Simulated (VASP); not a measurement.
# Hg in VASP: notebook

Runs on Hg. Level: LDA. Tasks: electric field gradients.

All numbers are computed with VASP 6.6.1; they aren't measurements. Logs are shortened: lines on timing, memory, paths and dates and some standing lists are left out, and cuts for length are marked.

## 1. The cell of the first run

It takes space group R-3m (No. 166, trigonal). The conventional cell has a = 3.389 Å, b = 3.389 Å, c = 6.565 Å, α = 90.00°, β = 90.00°, γ = 120.00°. Within 3.9 Å of Hg (site symmetry -3m) lie 12 Hg at 2.94 to 3.39 Å.

## 2. Electric field gradients, LDA (21.77 Å³/atom)

File INCAR:

```
PREC = Accurate ; ENCUT = 400
EDIFF = 1E-8 ; ISMEAR = -1
SIGMA = 0.03 ; LREAL = F
LASPH = T ; NELM = 120
ALGO = Normal ; ISIF = 2
LWAVE = F ; LCHARG = F
GGA = CA ; LEFG = T
NBANDS = 12 ; GGA_COMPAT = F
```

File KPOINTS:

```
Automatic mesh
0
Gamma
  12 12 12
```

File POSCAR:

```
Hg
1.0
    1.6946844141      0.9784265027      2.1883953669
   -1.6946844141      0.9784265027      2.1883953669
    0.0000000000     -1.9568530053      2.1883953669
Hg
1
Direct
    0.0000000000      0.0000000000      0.0000000000
```

Potentials or basis: VASP PAW LDA potentials, release 64 (Hg).

Started as:

```bash
cat potpaw_LDA.64/Hg/POTCAR > POTCAR
mpirun -np 1 vasp_std > vasp.out
```

OUTCAR:

```text
PREC = Accurate
   ENCUT = 400
   EDIFF = 1E-8
   ISMEAR = -1
   LREAL = F
   LASPH = T
   NELM = 120
   ISIF = 2
   GGA = CA

 ion  position               nearest neighbor table
   1  0.000  0.000  0.000-

  LATTYP: Found a trigonal (rhomboedric) cell.
 ALAT       =     2.9357022953
 COS(alpha) =     0.3335253405

  Lattice vectors:

 A1 = (   1.6946844141,   0.9784265027,   2.1883953669)
 A2 = (  -1.6946844141,   0.9784265027,   2.1883953669)
 A3 = (   0.0000000000,  -1.9568530053,   2.1883953669)

Analysis of symmetry for initial positions (statically):
=====================================================================
 Subroutine PRICEL returns:
 Original cell was already a primitive cell.

 Routine SETGRP: Setting up the symmetry group for a
 trigonal (rhombohedral) supercell.

 Subroutine GETGRP returns: Found 12 space group operations
 (whereof 12 operations were pure point group operations)
 out of a pool of 12 trial point group operations.

The static configuration has the point symmetry D_3d.

Analysis of symmetry for dynamics (positions and initial velocities):
=====================================================================
 Subroutine PRICEL returns:
 Original cell was already a primitive cell.

 Routine SETGRP: Setting up the symmetry group for a
 trigonal (rhombohedral) supercell.

 Subroutine GETGRP returns: Found 12 space group operations
 (whereof 12 operations were pure point group operations)
 out of a pool of 12 trial point group operations.

The dynamic configuration has the point symmetry D_3d.

 Subroutine INISYM returns: Found 12 space group operations
 (whereof 12 operations are pure point group operations),
 and found     1 'primitive' translations

----------------------------------------------------------------------------------------

                                     Primitive cell

  volume of cell :      21.7718

  direct lattice vectors                    reciprocal lattice vectors
     1.694684414  0.978426503  2.188395367     0.295040183  0.170341529  0.152318607
    -1.694684414  0.978426503  2.188395367    -0.295040183  0.170341529  0.152318607
     0.000000000 -1.956853005  2.188395367     0.000000000 -0.340683058  0.152318607

  length of vectors
     2.935702295  2.935702295  2.935702295     0.373183473  0.373183473  0.373183473

  position of ions in fractional coordinates (direct lattice)
     0.000000000  0.000000000  0.000000000

  ion indices of the primitive-cell ions
   primitive index   ion index
                 1           1

----------------------------------------------------------------------------------------

 KPOINTS: Automatic mesh

Automatic generation of k-mesh.
 Grid dimensions read from file:
 generate k-points for:   12   12   12

 Generating k-lattice:

  Cartesian coordinates                     Fractional coordinates (reciprocal lattice)
     0.024586682  0.014195127  0.012693217     0.083333333 -0.000000000  0.000000000
    -0.024586682  0.014195127  0.012693217    -0.000000000  0.083333333  0.000000000
     0.000000000 -0.028390255  0.012693217     0.000000000  0.000000000  0.083333333

  Length of vectors
     0.031098623  0.031098623  0.031098623

  Shift w.r.t. Gamma in fractional coordinates (k-lattice)
     0.000000000  0.000000000  0.000000000

 Subroutine IBZKPT returns following result:
 ===========================================

 Found    189 irreducible k-points:

 Following reciprocal coordinates:
            Coordinates               Weight
  0.000000  0.000000  0.000000      1.000000
  0.083333  0.000000  0.000000      6.000000
  0.166667  0.000000  0.000000      6.000000
  0.250000  0.000000  0.000000      6.000000
  0.333333  0.000000  0.000000      6.000000
  0.416667  0.000000  0.000000      6.000000
[... 16 lines left out ...]
  0.500000  0.166667  0.000000     12.000000
 -0.416667  0.166667  0.000000     12.000000
 [... further k-points ...]
   k-points           NKPTS =    189   k-points in BZ     NKDIM =    189   number of bands    NBANDS=     12
   number of dos      NEDOS =    301   number of ions     NIONS =      1
   total plane-waves  NPLWV =   8000
   dimension x,y,z NGX =    20 NGY =   20 NGZ =   20
   dimension x,y,z NGXF=    40 NGYF=   40 NGZF=   40
   ions per type =               1
   NGX,Y,Z   is equivalent  to a cutoff of  11.33, 11.33, 11.33 a.u.
   NGXF,Y,Z  is equivalent  to a cutoff of  22.65, 22.65, 22.65 a.u.
 SYSTEM =  unknown system
   PREC   = accura    normal or accurate (medium, high low for compatibility)
   ISTART =      0    job   : 0-new  1-cont  2-samecut
   ICHARG =      2    charge: 1-file 2-atom 10-const
   ISPIN  =      1    spin polarized calculation?
   LNONCOLLINEAR =      F non collinear calculations
   LSORBIT =      F    spin-orbit coupling
   LASPH  =      T    aspherical Exc in radial PAW
   ENCUT  =  400.0 eV  29.40 Ry    5.42 a.u.   4.79  4.79  4.79*2*pi/ulx,y,z
   NELM   =    120;   NELMIN=  2; NELMDL= -5     # of ELM steps
   EDIFF  = 0.1E-07   stopping-criterion for ELM
   LREAL  =      F    real-space projection
   EDIFFG = 0.1E-06   stopping-criterion for IOM
   NSW    =      0    number of steps for IOM
   IBRION =     -1    ionic relax: 0-MD 1-quasi-New 2-CG
   NFREE  =      0    steps in history (QN), initial steepest desc. (CG)
   ISIF   =      2    stress and relaxation
   ISYM   =      2    0-nonsym 1-usesym 2-fastsym
   POTIM  = 0.5000    time-step for ionic-motion
   TEBEG  =    0.0;   TEEND  =   0.0 temperature during run
   PSTRESS=    0.0 pullay stress
   NELECT =      12.0000    total number of electrons
   NUPDOWN=      -1.0000    fix difference up-down
   EMIN   =  10.00;   EMAX   =-10.00  energy-range for DOS
   EFERMI =   0.00;   METHOD = LEGACY
   ISMEAR =    -1;   SIGMA  =   0.03  broadening in eV -4-tet -1-fermi 0-gaus
   EFERMI_NEDOS =   21; number of points for ismear=-14 and -15
   IALGO  =     38    algorithm
   IMIX   =      4    mixing-type and parameters
     AMIX     =   0.40;   BMIX     =  1.00
     AMIX_MAG =   1.60;   BMIX_MAG =  1.00
  volume/ion in A,a.u.               =      21.77       146.92
  Fermi-wavevector in a.u.,A,eV,Ry     =   1.342262  2.536507 24.513163  1.801667
  Thomas-Fermi vector in A             =   2.470430
   LORBIT       =      0    0 simple, 1 ext, 2 COOP (PROOUT), +10 PAW based schemes
   GGA     = CA    functional components
   LHFCALC =     F    Hartree Fock is set to
   AEXX    =    0.0000 exact exchange contribution
   IVDW    =     0    specifies the selected vdW correction
   LEPSILON=     F    determine dielectric tensor
   LRPA    =     F    only Hartree local field effects (RPA)
 non-spin polarized calculation
  energy-cutoff  :      400.00
  volume of cell :       21.77
 maximum number of plane-waves:       415
   NGX =  9   NGY =  9   NGZ =  9

 number of electron      12.0000008 magnetization

 Free energy of the ion-electron system (eV)
  ---------------------------------------------------
  ext. energy  EPLUGINS =         0.00000000
  ---------------------------------------------------
  free energy    TOTEN  =        -0.95402601 eV

  energy without entropy =       -0.95290587  energy(sigma->0) =       -0.95346594

 E-fermi :   3.2264     XC(G=0): -11.5988

 val. band max:        3.1212608132   @ k =  -0.4167   0.4167   0.0833
 cond. band min:       3.2287942356   @ k =   0.5000   0.1667   0.0833
 fundamental gap:      0.1075334225
 Fermi energy:         3.2264152408

 k-point     1 :       0.0000    0.0000    0.0000
  band No.  band energies     occupation
      1      -6.6515      2.00000
      2      -4.8058      2.00000
      3      -4.8058      2.00000
      4      -3.3144      2.00000
      5      -3.1067      2.00000
      6      -3.1067      2.00000
      7      15.6531      0.00000
      8      16.3352      0.00000
      9      16.3352      0.00000
     10      21.1655      0.00000
     11      22.4608      0.00000
     12      22.4608      0.00000

 k-point     2 :       0.0833    0.0000    0.0000
  band No.  band energies     occupation
      1      -6.4853      2.00000
      2      -4.7932      2.00000
      3      -4.7537      2.00000
      4      -3.3107      2.00000
      5      -3.1305      2.00000
      6      -3.1154      2.00000
      7      14.6198      0.00000
      8      15.9171      0.00000
      9      16.4523      0.00000
     10      21.6821      0.00000
     11      22.2978      0.00000
     12      23.2809      0.00000
[... 316 lines left out ...]
 k-point    24 :      -0.4167    0.1667    0.0000
  band No.  band energies     occupation
      1      -5.1919      2.00000
      2      -4.6159      2.00000
      3      -3.5613      2.00000
      4      -3.3172      2.00000
      5      -2.8928      2.00000
      6       0.4239      2.00000
      7       3.0297      1.99716
      8      11.9297      0.00000
      9      16.3938      0.00000
     10      19.6057      0.00000
     11      22.8084      0.00000
     12      23.8556      0.00000

 [... further k-points ...]

------------------------ aborting loop because EDIFF is reached ----------------------------------------

  FORCE on cell =-STRESS in cart. coord.  units (eV):
  Direction    XX          YY          ZZ          XY          YZ          ZX
  --------------------------------------------------------------------------------------
  -------------------------------------------------------------------------------------
  Total        0.3106147      0.3106147      0.4362922      0.0000000      0.0000000      0.0000000
  in kB       22.8580126     22.8580126     32.1065757      0.0000000      0.0000000      0.0000000
  external PRESSURE =      25.9408670 kB  Pullay stress =       0.0000000 kB

 VOLUME and BASIS-vectors are now :
 -----------------------------------------------------------------------------
  energy-cutoff  :      400.00
  volume of cell :       21.77
      direct lattice vectors                 reciprocal lattice vectors
     1.694684414  0.978426503  2.188395367     0.295040183  0.170341529  0.152318607
    -1.694684414  0.978426503  2.188395367    -0.295040183  0.170341529  0.152318607
     0.000000000 -1.956853005  2.188395367     0.000000000 -0.340683058  0.152318607

 POSITION                                       TOTAL-FORCE (eV/Angst)
 -----------------------------------------------------------------------------------
      0.00000      0.00000      0.00000         0.000000      0.000000      0.000000
 -----------------------------------------------------------------------------------
    total drift:                               -0.000000     -0.000000      0.000000

  FREE ENERGIE OF THE ION-ELECTRON SYSTEM (eV)
  ---------------------------------------------------
  free  energy   TOTEN  =        -0.9540260116 eV

  energy  without entropy=       -0.9529058660  energy(sigma->0) =       -0.95346594

 Electric field gradients (V/A^2)
---------------------------------------------------------------------
 ion       V_xx      V_yy      V_zz      V_xy      V_xz      V_yz
---------------------------------------------------------------------
   1      85.993    85.993  -171.986     0.000    -0.000    -0.000
---------------------------------------------------------------------

 Electric field gradients after diagonalization (V/A^2)
 (convention: |V_zz| > |V_xx| > |V_yy|)
----------------------------------------------------------------------
 ion       V_xx      V_yy      V_zz     asymmetry (V_yy - V_xx)/ V_zz
----------------------------------------------------------------------
   1      85.993    85.993  -171.986       0.000
----------------------------------------------------------------------

           NMR quadrupolar parameters

 Cq : quadrupolar parameter    Cq=e*Q*V_zz/h
 eta: asymmetry parameters     (V_yy - V_xx)/ V_zz
 Q  : nuclear electric quadrupole moment in mb (millibarn)
----------------------------------------------------------------------
 ion       Cq(MHz)       eta       Q (mb)
----------------------------------------------------------------------
   1      -0.416       0.000       1.000
----------------------------------------------------------------------
```

It took 35 s on 1 thread of Intel Xeon 8259CL, shared host; peak memory 0.14 GiB.

Results:

| Property | Result |
| --- | --- |
| Free energy | -0.9540 eV |
| Pressure | 2.6 GPa |
| Band gap on the k mesh | zero (bands 6 and 7 overlap by 3.53 eV) |
| Largest electric field gradient by atom | Hg -172.0 V/Å² |

Electric field gradients, principal values (V/Å²):
```
atom   least  middle  greatest (by size)
1 Hg  85.993  85.993            -171.986
```

Caveat: without QUAD_EFG the Cq values of the log hold for a quadrupole moment of 1 mb, not for the nuclei; spin-orbit coupling is left out, which moves the levels of the heavy elements.

## 3. Electric field gradients, LDA (24.09 Å³/atom)

This run uses another cell than the first one, of 24.09 Å³/atom.

File INCAR:

```
SYSTEM = Hg
  PREC = Accurate
  ENCUT = 400
  EDIFF = 1E-8
  ISMEAR = -1
  SIGMA = 0.03
  LREAL = .False.
  LASPH = .True.
  NELM = 120
  ALGO = Normal
  ISIF = 2
  LWAVE = .False.
  LCHARG = .False.
  GGA = CA
  LEFG = .True.
  NBANDS = 12
  GGA_COMPAT = .False.
```

File KPOINTS:

```
Automatic mesh
0
Gamma
  12 12 12
  0 0 0
```

File POSCAR:

```
Hg
1.0
    1.7527662299      1.0119600547      2.2633981081
   -1.7527662299      1.0119600547      2.2633981081
    0.0000000000     -2.0239201093      2.2633981081
Hg
1
Direct
    0.0000000000      0.0000000000      0.0000000000
```

Potentials or basis: VASP PAW LDA potentials, release 64 (Hg).

Started as:

```bash
cat potpaw_LDA.64/Hg/POTCAR > POTCAR
mpirun -np 1 vasp_std > vasp.out
```

OUTCAR:

```text
SYSTEM = Hg
   PREC = Accurate
   ENCUT = 400
   EDIFF = 1E-8
   ISMEAR = -1
   LREAL = .False.
   LASPH = .True.
   NELM = 120
   ISIF = 2
   GGA = CA

 ion  position               nearest neighbor table
   1  0.000  0.000  0.000-

  LATTYP: Found a trigonal (rhomboedric) cell.
 ALAT       =     3.0363174414
 COS(alpha) =     0.3335253404

  Lattice vectors:

 A1 = (   1.7527662299,   1.0119600547,   2.2633981081)
 A2 = (  -1.7527662299,   1.0119600547,   2.2633981081)
 A3 = (   0.0000000000,  -2.0239201093,   2.2633981081)

Analysis of symmetry for initial positions (statically):
=====================================================================
 Subroutine PRICEL returns:
 Original cell was already a primitive cell.

 Routine SETGRP: Setting up the symmetry group for a
 trigonal (rhombohedral) supercell.

 Subroutine GETGRP returns: Found 12 space group operations
[... 539 lines left out ...]
  external PRESSURE =     -26.3121293 kB  Pullay stress =       0.0000000 kB

 VOLUME and BASIS-vectors are now :
 -----------------------------------------------------------------------------
  energy-cutoff  :      400.00
  volume of cell :       24.09
      direct lattice vectors                 reciprocal lattice vectors
     1.752766230  1.011960055  2.263398108     0.285263369  0.164696883  0.147271190
    -1.752766230  1.011960055  2.263398108    -0.285263369  0.164696883  0.147271190
     0.000000000 -2.023920109  2.263398108     0.000000000 -0.329393766  0.147271190

 POSITION                                       TOTAL-FORCE (eV/Angst)
 -----------------------------------------------------------------------------------
      0.00000      0.00000      0.00000         0.000000      0.000000      0.000000
 -----------------------------------------------------------------------------------
    total drift:                                0.000000      0.000000      0.000000

  FREE ENERGIE OF THE ION-ELECTRON SYSTEM (eV)
  ---------------------------------------------------
  free  energy   TOTEN  =        -0.9499435416 eV

  energy  without entropy=       -0.9489981626  energy(sigma->0) =       -0.94947085

 Electric field gradients (V/A^2)
---------------------------------------------------------------------
 ion       V_xx      V_yy      V_zz      V_xy      V_xz      V_yz
---------------------------------------------------------------------
   1      67.822    67.822  -135.644    -0.000     0.000    -0.000
---------------------------------------------------------------------

 Electric field gradients after diagonalization (V/A^2)
 (convention: |V_zz| > |V_xx| > |V_yy|)
----------------------------------------------------------------------
 ion       V_xx      V_yy      V_zz     asymmetry (V_yy - V_xx)/ V_zz
----------------------------------------------------------------------
   1      67.822    67.822  -135.644       0.000
----------------------------------------------------------------------

           NMR quadrupolar parameters

 Cq : quadrupolar parameter    Cq=e*Q*V_zz/h
 eta: asymmetry parameters     (V_yy - V_xx)/ V_zz
 Q  : nuclear electric quadrupole moment in mb (millibarn)
----------------------------------------------------------------------
 ion       Cq(MHz)       eta       Q (mb)
----------------------------------------------------------------------
   1      -0.328       0.000       1.000
----------------------------------------------------------------------
```

OSZICAR:

```text
N       E                     dE             d eps       ncg     rms          rms(c)
DAV:   1     0.594671855606E+02    0.59467E+02   -0.56822E+03  5008   0.773E+02
DAV:   2    -0.568034100577E-01   -0.59524E+02   -0.56084E+02  4956   0.203E+02
DAV:   3    -0.100889767532E+01   -0.95209E+00   -0.95156E+00  5464   0.288E+01
DAV:   4    -0.100968050553E+01   -0.78283E-03   -0.78281E-03  4996   0.849E-01
DAV:   5    -0.100968166951E+01   -0.11640E-05   -0.11642E-05  5428   0.316E-02    0.383E+00
DAV:   6    -0.956503219046E+00    0.53178E-01   -0.12323E-01  5304   0.393E+00    0.287E+00
DAV:   7    -0.950717119083E+00    0.57861E-02   -0.13232E-02  5388   0.105E+00    0.131E+00
DAV:   8    -0.949938721429E+00    0.77840E-03   -0.11930E-03  4812   0.476E-01    0.503E-02
DAV:   9    -0.949942492373E+00   -0.37709E-05   -0.26106E-06  5504   0.184E-02    0.127E-02
DAV:  10    -0.949943542291E+00   -0.10499E-05   -0.12235E-06  4896   0.137E-02    0.988E-04
DAV:  11    -0.949943541645E+00    0.64597E-09   -0.12306E-08  4856   0.978E-04
   1 F= -.94994354E+00 E0= -.94947085E+00  d E =-.945379E-03
```

Run time: 37 s. Hardware: 1 thread of Intel Xeon 8259CL, shared host; peak memory 0.14 GiB.

What came out:

```
Free energy                             : -0.9499 eV
Pressure                                : -2.6 GPa
Band gap on the k mesh                  : zero (bands 6 and 7 overlap by 2.94 eV)
Largest electric field gradient by atom : Hg -135.6 V/Å²
```

Electric field gradients, principal values (V/Å²):
| atom | least | middle | greatest (by size) |
| --- | --- | --- | --- |
| 1 Hg | 67.822 | 67.822 | -135.644 |

Caveat: without QUAD_EFG the Cq values of the log hold for a quadrupole moment of 1 mb, not for the nuclei; spin-orbit coupling is left out, which moves the levels of the heavy elements.

[end of part 1 of 2]

The gap in the log of VASP goes by the Fermi energy; the results here count the filled bands.